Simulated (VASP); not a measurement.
# Nb3Sn (Pm-3n) in VASP: single point with PBE

Aim: the single point of Nb3Sn with PBE.

Program: VASP 6.6.1. These are calculated values, not measurements. Logs are shortened: lines on timing, memory, paths and dates and some standing lists are left out, and cuts for length are marked.

## (1) The cell of the first run

Symmetry: Pm-3n, No. 223, cubic system. The conventional cell has a = 5.319 Å, b = 5.319 Å, c = 5.319 Å, α = 90.00°, β = 90.00°, γ = 90.00°. Nb (site symmetry -4m2) has 10 Nb at 2.66 to 3.26 Å and 4 Sn at 2.97 Å within 3.5 Å. Within 3.9 Å of Sn (site symmetry m-3) lie 12 Nb at 2.97 Å.

## (2) Single point, PBE

Contents of POSCAR:

```
Nb3Sn
1.0
    5.3191375740      0.0000000000      0.0000000000
    0.0000000000      5.3191375740      0.0000000000
    0.0000000000      0.0000000000      5.3191375740
Nb Sn
6 2
Direct
    0.2500000000      0.0000000000      0.5000000000
    0.5000000000      0.7500000000      0.0000000000
    0.7500000000      0.0000000000      0.5000000000
    0.5000000000      0.2500000000      0.0000000000
    0.0000000000      0.5000000000      0.7500000000
    0.0000000000      0.5000000000      0.2500000000
    0.0000000000      0.0000000000      0.0000000000
    0.5000000000      0.5000000000      0.5000000000
```

Contents of INCAR.step1:

```
  PREC = Accurate
  ENCUT = 400
  EDIFF = 1E-6
  ISMEAR = 0
  SIGMA = 0.1
  LREAL = False
  LASPH = True
  NELM = 120
  ALGO = Normal
  ISIF = 2
  LWAVE = False
  LCHARG = True
  LMAXMIX = 4
  GGA = PE
  NBANDS = 63
  GGA_COMPAT = False
  NEDOS = 2001
  LORBIT = 11
```

Contents of KPOINTS.step1:

```
regular mesh
0
Gamma
  8 8 8
```

Contents of INCAR.step2:

```
  PREC = Accurate
  ENCUT = 400
  EDIFF = 1E-6
  ISMEAR = -5
  SIGMA = 0.1
  LREAL = False
  LASPH = True
  NELM = 120
  ALGO = Normal
  ISIF = 2
  LWAVE = False
  LCHARG = False
  LMAXMIX = 4
  GGA = PE
  LORBIT = 11
  NEDOS = 2001
  ICHARG = 11
  GGA_COMPAT = False
```

Contents of KPOINTS.step2:

```
regular mesh
0
Gamma
  12 12 12
```

Potentials or basis: VASP PAW PBE potentials, release 64 (Nb_sv, Sn_d).

Started as:

```console
$ cat potpaw_PBE.64/Nb_sv/POTCAR potpaw_PBE.64/Sn_d/POTCAR > POTCAR
$ cp INCAR.step1 INCAR
$ cp KPOINTS.step1 KPOINTS
$ mpirun -np 1 vasp_std > vasp.out
$ cp INCAR.step2 INCAR
$ cp KPOINTS.step2 KPOINTS
$ mpirun -np 1 vasp_std > vasp.out
```

OUTCAR:

```text
PREC = Accurate
   ENCUT = 400
   EDIFF = 1E-6
   ISMEAR = -5
   LREAL = False
   LASPH = True
   NELM = 120
   ISIF = 2
   GGA = PE
   LORBIT = 11
   ICHARG = 11

 ion  position               nearest neighbor table
   1  0.250  0.000  0.500-   3 2.66   3 2.66   8 2.97   7 2.97   8 2.97   7 2.97
   2  0.500  0.750  0.000-   4 2.66   4 2.66   8 2.97   8 2.97   7 2.97   7 2.97
   3  0.750  0.000  0.500-   1 2.66   1 2.66   8 2.97   7 2.97   8 2.97   7 2.97
   4  0.500  0.250  0.000-   2 2.66   2 2.66   8 2.97   8 2.97   7 2.97   7 2.97
   5  0.000  0.500  0.750-   6 2.66   6 2.66   8 2.97   7 2.97   7 2.97   8 2.97
   6  0.000  0.500  0.250-   5 2.66   5 2.66   8 2.97   7 2.97   7 2.97   8 2.97
   7  0.000  0.000  0.000-   1 2.97   2 2.97   3 2.97   4 2.97   5 2.97   6 2.97   1 2.97   3 2.97
                             5 2.97   6 2.97   2 2.97   4 2.97
   8  0.500  0.500  0.500-   1 2.97   2 2.97   3 2.97   4 2.97   5 2.97   6 2.97   2 2.97   4 2.97
                             1 2.97   3 2.97   5 2.97   6 2.97

  LATTYP: Found a simple cubic cell.
 ALAT       =     5.3191375740

  Lattice vectors:

 A1 = (   5.3191375740,   0.0000000000,   0.0000000000)
 A2 = (   0.0000000000,   5.3191375740,   0.0000000000)
 A3 = (   0.0000000000,   0.0000000000,   5.3191375740)

Analysis of symmetry for initial positions (statically):
=====================================================================
 Subroutine PRICEL returns:
 Original cell was already a primitive cell.

 Routine SETGRP: Setting up the symmetry group for a
 simple cubic supercell.

 Subroutine GETGRP returns: Found 48 space group operations
 (whereof 24 operations were pure point group operations)
 out of a pool of 48 trial point group operations.

The static configuration has the point symmetry T_h .
 The point group associated with its full space group is O_h .

Analysis of symmetry for dynamics (positions and initial velocities):
=====================================================================
 Subroutine PRICEL returns:
 Original cell was already a primitive cell.

 Routine SETGRP: Setting up the symmetry group for a
 simple cubic supercell.

 Subroutine GETGRP returns: Found 48 space group operations
 (whereof 24 operations were pure point group operations)
 out of a pool of 48 trial point group operations.

The dynamic configuration has the point symmetry T_h .
 The point group associated with its full space group is O_h .

 Subroutine INISYM returns: Found 48 space group operations
 (whereof 24 operations are pure point group operations),
 and found     1 'primitive' translations

----------------------------------------------------------------------------------------

                                     Primitive cell

  volume of cell :     150.4956

  direct lattice vectors                    reciprocal lattice vectors
     5.319137574  0.000000000  0.000000000     0.188000402  0.000000000  0.000000000
     0.000000000  5.319137574  0.000000000     0.000000000  0.188000402  0.000000000
     0.000000000  0.000000000  5.319137574     0.000000000  0.000000000  0.188000402

  length of vectors
     5.319137574  5.319137574  5.319137574     0.188000402  0.188000402  0.188000402

  position of ions in fractional coordinates (direct lattice)
     0.250000000  0.000000000  0.500000000
     0.500000000  0.750000000  0.000000000
     0.750000000  0.000000000  0.500000000
     0.500000000  0.250000000  0.000000000
     0.000000000  0.500000000  0.750000000
     0.000000000  0.500000000  0.250000000
     0.000000000  0.000000000  0.000000000
     0.500000000  0.500000000  0.500000000

  ion indices of the primitive-cell ions
   primitive index   ion index
                 1           1
                 2           2
                 3           3
                 4           4
                 5           5
                 6           6
                 7           7
                 8           8

----------------------------------------------------------------------------------------

 KPOINTS: regular mesh

Automatic generation of k-mesh.
 Grid dimensions read from file:
 generate k-points for:   12   12   12

 Generating k-lattice:

  Cartesian coordinates                     Fractional coordinates (reciprocal lattice)
     0.015666700  0.000000000  0.000000000     0.083333333  0.000000000  0.000000000
     0.000000000  0.015666700  0.000000000     0.000000000  0.083333333  0.000000000
     0.000000000  0.000000000  0.015666700     0.000000000  0.000000000  0.083333333

  Length of vectors
     0.015666700  0.015666700  0.015666700

  Shift w.r.t. Gamma in fractional coordinates (k-lattice)
     0.000000000  0.000000000  0.000000000

 TETIRR: Found    854 inequivalent tetrahedra from    10368

 Subroutine IBZKPT returns following result:
 ===========================================

 Found     84 irreducible k-points:

 Following reciprocal coordinates:
            Coordinates               Weight
  0.000000  0.000000  0.000000      1.000000
  0.083333  0.000000  0.000000      6.000000
  0.166667  0.000000  0.000000      6.000000
  0.250000  0.000000  0.000000      6.000000
  0.333333  0.000000  0.000000      6.000000
  0.416667  0.000000  0.000000      6.000000
[... 16 lines left out ...]
  0.333333  0.333333  0.000000     12.000000
  0.416667  0.333333  0.000000     24.000000
 [... further k-points ...]
   k-points           NKPTS =     84   k-points in BZ     NKDIM =     84   number of bands    NBANDS=     63
   number of dos      NEDOS =   2001   number of ions     NIONS =      8
   total plane-waves  NPLWV =  46656
   dimension x,y,z NGX =    36 NGY =   36 NGZ =   36
   dimension x,y,z NGXF=    72 NGYF=   72 NGZF=   72
   ions per type =               6   2
   NGX,Y,Z   is equivalent  to a cutoff of  11.25, 11.25, 11.25 a.u.
   NGXF,Y,Z  is equivalent  to a cutoff of  22.50, 22.50, 22.50 a.u.
 SYSTEM =  unknown system
   PREC   = accura    normal or accurate (medium, high low for compatibility)
   ISTART =      0    job   : 0-new  1-cont  2-samecut
   ICHARG =     11    charge: 1-file 2-atom 10-const
   ISPIN  =      1    spin polarized calculation?
   LNONCOLLINEAR =      F non collinear calculations
   LSORBIT =      F    spin-orbit coupling
   LASPH  =      T    aspherical Exc in radial PAW
   ENCUT  =  400.0 eV  29.40 Ry    5.42 a.u.   8.67  8.67  8.67*2*pi/ulx,y,z
   NELM   =    120;   NELMIN=  2; NELMDL=  0     # of ELM steps
   EDIFF  = 0.1E-05   stopping-criterion for ELM
   LREAL  =      F    real-space projection
   EDIFFG = 0.1E-04   stopping-criterion for IOM
   NSW    =      0    number of steps for IOM
   IBRION =     -1    ionic relax: 0-MD 1-quasi-New 2-CG
   NFREE  =      0    steps in history (QN), initial steepest desc. (CG)
   ISIF   =      2    stress and relaxation
   ISYM   =      2    0-nonsym 1-usesym 2-fastsym
   POTIM  = 0.5000    time-step for ionic-motion
   TEBEG  =    0.0;   TEEND  =   0.0 temperature during run
   PSTRESS=    0.0 pullay stress
   NELECT =     106.0000    total number of electrons
   NUPDOWN=      -1.0000    fix difference up-down
   EMIN   =  10.00;   EMAX   =-10.00  energy-range for DOS
   EFERMI =   0.00;   METHOD = LEGACY
   ISMEAR =    -5;   SIGMA  =   0.10  broadening in eV -4-tet -1-fermi 0-gaus
   EFERMI_NEDOS =   21; number of points for ismear=-14 and -15
   IALGO  =     38    algorithm
   IMIX   =      4    mixing-type and parameters
     AMIX     =   0.40;   BMIX     =  1.00
     AMIX_MAG =   1.60;   BMIX_MAG =  1.00
  volume/ion in A,a.u.               =      18.81       126.95
  Fermi-wavevector in a.u.,A,eV,Ry     =   1.456584  2.752545 28.866627  2.121637
  Thomas-Fermi vector in A             =   2.573485
   LORBIT       =     11    0 simple, 1 ext, 2 COOP (PROOUT), +10 PAW based schemes
   GGA     = PE    functional components
   LHFCALC =     F    Hartree Fock is set to
   AEXX    =    0.0000 exact exchange contribution
   IVDW    =     0    specifies the selected vdW correction
   LEPSILON=     F    determine dielectric tensor
   LRPA    =     F    only Hartree local field effects (RPA)
 non-spin polarized calculation
 Fermi weights with tetrahedron method with Bloechl corrections
  energy-cutoff  :      400.00
  volume of cell :      150.50
 maximum number of plane-waves:      2800
 NGX is ok and might be reduce to    36

 number of electron     105.9999943 magnetization

 Free energy of the ion-electron system (eV)
  ---------------------------------------------------
  ext. energy  EPLUGINS =         0.00000000
  ---------------------------------------------------
  free energy    TOTEN  =       -70.33754333 eV

  energy without entropy =      -70.33754333  energy(sigma->0) =      -70.33754333

 E-fermi :  11.1491     XC(G=0): -12.2574

 val. band max:       11.2052366958   @ k =   0.5000   0.5000   0.5000
 cond. band min:      11.1504887438   @ k =   0.1667   0.1667   0.0000
 fundamental gap:     -0.0547479521
 Fermi energy:        11.1490905922

 k-point     1 :       0.0000    0.0000    0.0000
  band No.  band energies     occupation
      1     -43.4449      2.00000
      2     -43.3785      2.00000
      3     -43.3785      2.00000
      4     -43.1715      2.00000
      5     -43.1715      2.00000
      6     -43.1715      2.00000
[... 55 lines left out ...]
     62      14.8083      0.00000
     63      14.8654      0.00000

 k-point     2 :       0.0833    0.0000    0.0000
  band No.  band energies     occupation
      1     -43.4429      2.00000
      2     -43.3793      2.00000
      3     -43.3759      2.00000
      4     -43.1755      2.00000
      5     -43.1715      2.00000
      6     -43.1715      2.00000
[... 1507 lines left out ...]
     62      13.7818      0.00000
     63      13.9353      0.00000

 [... further k-points ...]

------------------------ aborting loop because EDIFF is reached ----------------------------------------

  FORCE on cell =-STRESS in cart. coord.  units (eV):
  Direction    XX          YY          ZZ          XY          YZ          ZX
  --------------------------------------------------------------------------------------
  -------------------------------------------------------------------------------------
  Total       -0.6645881     -0.6645881     -0.6645881      0.0000000      0.0000000     -0.0000000
  in kB       -7.0752123     -7.0752123     -7.0752123      0.0000000      0.0000000     -0.0000000
  external PRESSURE =      -7.0752123 kB  Pullay stress =       0.0000000 kB

 VOLUME and BASIS-vectors are now :
 -----------------------------------------------------------------------------
  energy-cutoff  :      400.00
  volume of cell :      150.50
      direct lattice vectors                 reciprocal lattice vectors
     5.319137574  0.000000000  0.000000000     0.188000402  0.000000000  0.000000000
     0.000000000  5.319137574  0.000000000     0.000000000  0.188000402  0.000000000
     0.000000000  0.000000000  5.319137574     0.000000000  0.000000000  0.188000402

 POSITION                                       TOTAL-FORCE (eV/Angst)
 -----------------------------------------------------------------------------------
      1.32978      0.00000      2.65957         0.000000     -0.000000     -0.000000
      2.65957      3.98935      0.00000        -0.000000     -0.000000      0.000000
      3.98935      0.00000      2.65957        -0.000000      0.000000      0.000000
      2.65957      1.32978      0.00000         0.000000      0.000000      0.000000
      0.00000      2.65957      3.98935         0.000000      0.000000      0.000000
      0.00000      2.65957      1.32978         0.000000      0.000000     -0.000000
      0.00000      0.00000      0.00000        -0.000000     -0.000000     -0.000000
      2.65957      2.65957      2.65957        -0.000000     -0.000000     -0.000000
 -----------------------------------------------------------------------------------
    total drift:                                0.000000      0.000000     -0.000000

  FREE ENERGIE OF THE ION-ELECTRON SYSTEM (eV)
  ---------------------------------------------------
  free  energy   TOTEN  =       -70.3375433341 eV

  energy  without entropy=      -70.3375433341  energy(sigma->0) =      -70.33754333

 total charge

# of ion       s       p       d       tot
------------------------------------------
    1        2.181   5.998   2.507  10.685
    2        2.181   5.998   2.507  10.685
    3        2.181   5.998   2.507  10.685
    4        2.181   5.998   2.507  10.685
    5        2.181   5.998   2.507  10.685
    6        2.181   5.998   2.507  10.685
    7        1.085   1.429  10.049  12.563
    8        1.085   1.429  10.049  12.563
--------------------------------------------------
tot         15.254  38.846  35.138  89.238
```

It took 21 min on 1 thread of Oxide Virtual Turin-like, shared host; peak memory 0.45 GiB.

What came out:

```
Valence electrons inside the program's atomic spheres : Nb 10.69; Sn 12.56
```

Levels at points of the mesh, in eV from the Fermi level:
```csv
k point,band 49,band 50,band 51,band 52,band 53,band 54,band 55,band 56,band 57,band 58
"(0.00, 0.00, 0.00)",-1.32,-0.52,-0.52,-0.52,-0.05,-0.05,2.34,2.35,2.35,2.37
"(0.50, 0.00, 0.00)",-0.96,-0.96,-0.80,-0.80,-0.37,-0.37,1.49,1.49,2.16,2.16
"(0.50, 0.50, 0.00)",0.10,0.10,0.18,0.19,0.19,0.59,0.62,0.62,0.76,0.92
"(0.50, 0.50, 0.50)",0.06,0.06,0.06,0.06,0.12,0.12,0.12,0.12,0.12,0.12
```

Caveat: spin-orbit coupling is left out, which moves the levels of the heavy elements.
